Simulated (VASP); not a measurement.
CdO:

```
CELL_PARAMETERS angstrom
0.00000 2.31775 2.31775
2.31775 0.00000 2.31775
2.31775 2.31775 0.00000
ATOMIC_POSITIONS crystal
Cd 0.00000 0.00000 0.00000
O 0.50000 0.50000 0.50000
```

Base run:

```yaml
Program: VASP 6.6.1
Functional: BLYP
Potentials_or_basis: VASP PAW PBE potentials, release 64 (Cd_sv_GW, O)
Cutoff: 700 eV
k_mesh: 10 × 10 × 10
Occupations: fermi-dirac, width 0.05 eV
Spin: no spin polarisation
```

Its results: band gap on the k mesh zero (bands 13 and 14 overlap by 0.16 eV); pressure 19.2 GPa.

Problem. The run is repeated on the same cell with these changes: functional from BLYP to PBE; dispersion from none to D3(BJ). What comes out?

Solution. Band gap on the k mesh zero (bands 13 and 14 overlap by 0.33 eV); pressure 8.9 GPa.

Several settings changed at once.

Caveats: the cell stands under pressure; semilocal functionals underestimate gaps, and a narrow one can read as zero; the PAW data sets were made with another functional, which shifts forces and pressure a little (at least some runs).

Wall time of the runs with 2 atoms in the input: PBE+D3(BJ) single point, 29 s; BLYP single point, 45 s. They ran on one MPI rank of Intel Xeon Platinum 8488C (Sapphire Rapids). Launch command: `mpirun -np 1 vasp_std > vasp.out`. Each time covers all that its run computed. The hosts were shared, so the times are rough.
